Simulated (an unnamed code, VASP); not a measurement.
One calculation of Rb4As, two programs

```
Rb As
1.0
     7.29795    0.00000    0.00000
     0.00000    7.29795    0.00000
     0.00000    0.00000    7.29795
Rb As
4 1
Direct
  0.50000 0.50000 0.50000
  0.00000 0.50000 0.50000
  0.50000 0.00000 0.50000
  0.50000 0.50000 0.00000
  0.00000 0.00000 0.00000
```

Alike in both runs: functional PBE; k mesh 6 × 6 × 6; occupations gaussian, width 0.1 eV; no spin polarisation.

The unnamed code relaxed the structure, and its values are those at the end. VASP's run is a single point on that final structure, the one shown.

```csv
,VASP,unnamed code
version,VASP 6.6.1,unnamed code
potentials or method,"VASP PAW PBE potentials, release 64 (Rb_sv, As)","scalar-relativistic, plane waves, PAW"
plane-wave cutoff (eV),520,420
valence electrons in the cell,41,51
```

|  | VASP | unnamed code | unnamed code less VASP |
| --- | --- | --- | --- |
| gap on the k mesh at the Fermi level (eV) | none | none | - |
| pressure (GPa) | 0.0 | 0.0 | 0.00 |

A gap of «none» marks a metal or a gap that the smearing closes. With one functional, cell and mesh, what is left measures potentials, basis and numerics. VASP's potentials hold 41 valence electrons a cell and the unnamed code's 51, so a difference there can come from the potentials and not from the codes.

Time and hardware:

- unnamed code: 54 s of wall time on 1 thread of an Arm Neoverse V2, started by `dft run input.yaml --threads 1 --pin off --max-ram 2048MiB --backend cpu --events-out ev --progress --plain --runs-dir out`.

Each run was timed once on a host shared with other jobs, which can slow it. The unnamed code's time covers its whole relaxation, of 5 steps. The unnamed code was a development build. These times show the scale of the cost.
